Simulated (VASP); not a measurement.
A run of VASP 6.6.1 is set up as follows.

INCAR

```
PREC = Accurate ; ENCUT = 520
EDIFF = 1E-6 ; ISMEAR = -1
SIGMA = 0.05 ; LREAL = Auto
LASPH = True ; NELM = 120
ALGO = Normal ; ISIF = 2
LWAVE = False ; LCHARG = False
GGA = PE ; NBANDS = 75
GGA_COMPAT = False
```

The input KPOINTS:

```
Automatic mesh
0
Gamma
  1 1 1
```

POSCAR

```
ZnH20Cl2O10
1.0
    6.9062330000      0.0000000000      0.0000000000
    0.0000000000      6.9062330000      0.0000000000
    0.0000000000      0.0000000000      6.9062330000
O H Zn Cl
10 20 1 2
Direct
    0.8974356932      0.0619295642      0.9268439104
    0.6298658038      0.4078200084      0.8419061448
    0.0702408969      0.1715551734      0.3515519966
    0.7097212040      0.7330624379      0.4377639735
    0.3988860497      0.5677624835      0.5727290116
    0.1613470035      0.8298156173      0.2068566178
    0.7176271058      0.2940966515      0.2892314812
    0.0597576132      0.8269341622      0.6429988678
    0.0131765030      0.3934416925      0.7639186225
    0.9911481411      0.5140718536      0.1205432831
    0.8623804033     -0.0201557057      0.8161033663
    1.0182685699     -0.0024325852      0.9513869573
    0.5443198919      0.4691414263      0.7345828037
    0.6226983654      0.2647897921      0.8266156094
    0.1936945944      0.2535390856      0.3573149067
    0.0963187891      0.0730065145      0.4490581189
    0.6723781257      0.8606718018      0.5062383502
    0.7682625246      0.7803530521      0.3208261291
    0.5246420154      0.6072195942      0.5026473911
    0.3648588167      0.6622423541      0.6648486954
    0.1233812992      0.9686032892      0.1933326026
    0.2905780908      0.8314373407      0.1387297533
    0.8460183721      0.2854812457      0.3543610533
    0.6170223333      0.2204964704      0.3747194744
    0.1633886375      0.8245305364      0.5444791683
   -0.0124380397      0.7012940340      0.6583328422
    0.1651261983      0.3990308465      0.7231583412
   -0.0133212998      0.2431716393      0.7904164253
    1.0127228548      0.4814925879     -0.0121484462
    1.0557419653      0.6493264852      0.1502700532
    0.7090117000      0.5089605288      0.0987368946
    0.5642728822      0.7855367753      0.9943047100
    0.4474363955      0.1452021674      0.5836466855
```

Potentials or basis: VASP PAW PBE potentials, release 64 (O, H, Zn, Cl).

Launch:

```bash
$ cat potpaw_PBE.64/O/POTCAR potpaw_PBE.64/H/POTCAR potpaw_PBE.64/Zn/POTCAR potpaw_PBE.64/Cl/POTCAR > POTCAR
$ mpirun -np 1 vasp_gam > vasp.out
```

**Question.** What does it give for the largest force?

**Answer.** 4.030 eV/Å.

**Question.** Estimate the pressure.

**Answer.** 1.0 GPa.

**Question.** What does it give for the band gap on the k mesh?

**Answer.** 3.69 eV.

Forces on the atoms (eV/Å):
```
O   -0.202  0.040 -0.949
O   -0.305 -0.872 -0.230
O    1.557  1.080 -0.251
O   -0.413  1.653  1.677
O    1.170 -1.273 -1.260
O    1.027  0.741 -0.890
O   -1.032 -0.363  0.602
O   -0.282 -0.275  0.521
O    3.654 -1.473 -0.851
O    0.266  1.795  2.290
H   -0.455  0.162  0.058
H    0.870 -0.192  0.437
H    0.355 -0.677  0.901
H   -0.194  0.891 -0.337
H   -1.530 -0.965  0.144
H   -0.039  0.151  0.379
H    0.146 -1.449 -0.824
H    0.173  0.277 -0.681
H   -1.228  0.203  0.499
H   -0.152  1.641  1.000
H   -0.278 -0.281  0.722
H   -0.237 -0.518  0.401
H   -0.076 -0.212 -0.399
H    0.576  0.917 -0.431
H   -0.679 -0.817  0.300
H    1.053  0.804 -0.890
H   -3.294 -0.413  0.651
H    0.225  2.263  0.016
H    0.814 -0.687 -2.306
H   -0.407 -0.948 -0.277
Zn  -0.829 -0.132 -0.175
Cl  -0.380  0.209  0.449
Cl   0.128 -1.278 -0.298
```

Caveat: the k points lie up to 0.91 Å⁻¹ apart.

The PBE single point behind this (33 atoms in its input) took 1.9 min of wall time on one MPI rank of Intel Xeon 8481C. The host was shared with other jobs.
